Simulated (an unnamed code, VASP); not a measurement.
One calculation of MgI2, two programs

The input INCAR:

```
SYSTEM = MgI2
PREC = Accurate
ENCUT = 520
EDIFF = 1E-6
ISMEAR = 0
SIGMA = 0.01
LREAL = .False.
LASPH = .True.
NELM = 100
ALGO = Normal
ISIF = 2
LWAVE = .False.
LCHARG = .False.
LDIPOL = .True.
IDIPOL = 3
DIPOL = 0.5 0.5 0.291
GGA = PE
NBANDS = 15
```

The input KPOINTS:

```
Automatic mesh
0
Gamma
  12 12 1
  0 0 0
```

File POSCAR:

```
MgI2
1.0
    4.0860535019      0.0000000000      0.0000000000
   -2.0430267510      3.5386261339      0.0000000000
    0.0000000000      0.0000000000     30.9076676032
Mg I
1 2
Direct
    0.3333333333      0.6666666667      0.2911898793
    0.6666666667      0.3333333333      0.3507495992
    0.6666666667      0.3333333333      0.2316301595
```

Input for the unnamed code:

```yaml
crystal:
  lattice:
    - [4.0860535019, 0.0, 0.0]
    - [-2.043026751, 3.5386261339, 0.0]
    - [0.0, 0.0, 30.9076676032]
  atoms:
    - { symbol: Mg, position: [0.3333333333, 0.6666666667, 0.2911898793] }
    - { symbol: I, position: [0.6666666667, 0.3333333333, 0.3507495992] }
    - { symbol: I, position: [0.6666666667, 0.3333333333, 0.2316301595] }
  periodic: [true, true, false]
kpoints:
  mp_grid: { grid: [12, 12, 1] }
  band_path:
    path:
      - [0.0, 0.0, 0.0]
      - [0.5, 0.0, 0.0]
      - [0.3333333333, 0.3333333333, 0.0]
      - [0.0, 0.5, 0.0]
    npoints: 1
hamiltonian:
  xc: pbe
scf:
  occupations: { method: fixed }
  n_extra_bands: 4
output:
  forces: true
  stress: true
  eigenvalues: true
```

Alike in both runs: task single point; functional PBE; k mesh 12 × 12 × 1; no spin polarisation.

|  | VASP | unnamed code |
| --- | --- | --- |
| version | VASP 6.6.1 | unnamed code |
| potentials or method | VASP PAW PBE potentials, release 64 (Mg, I) | plane waves, PAW |
| plane-wave cutoff (eV) | 520 | 420 |
| occupations | gaussian, width 0.01 eV | fixed |
| valence electrons in the cell | 16 | 44 |

The unnamed code gave:

* gap on the k mesh at the Fermi level (eV): 2.98
* rms of the force components (eV/Å): 0.030

Estimate VASP's values.

gap on the k mesh at the Fermi level (eV): 2.97; rms of the force components (eV/Å): 0.026.

Atom by atom the forces differ by 0.004 eV/Å (rms over components). VASP's potentials hold 16 valence electrons a cell and the unnamed code's 44, so a difference there can come from the potentials and not from the codes.

Neither program's run includes spin-orbit coupling.

How long it took:

|  | unnamed code | VASP |
| --- | --- | --- |
| wall time | 14 s | not given |
| run on | 2 threads | 1 core |
| processor | Arm Neoverse V1 | AMD EPYC 7R13 (Zen 3) |
| launch command | `dft run input.yaml --threads 2 --pin off --max-ram 2764MiB --backend cpu --events-out ev --progress --plain --runs-dir out` | `mpirun -np 1 vasp_std > vasp.out` |

Each time is that of a single run on a shared host, so it is rough. A run may also have computed things that aren't shown. The unnamed code was a development build.
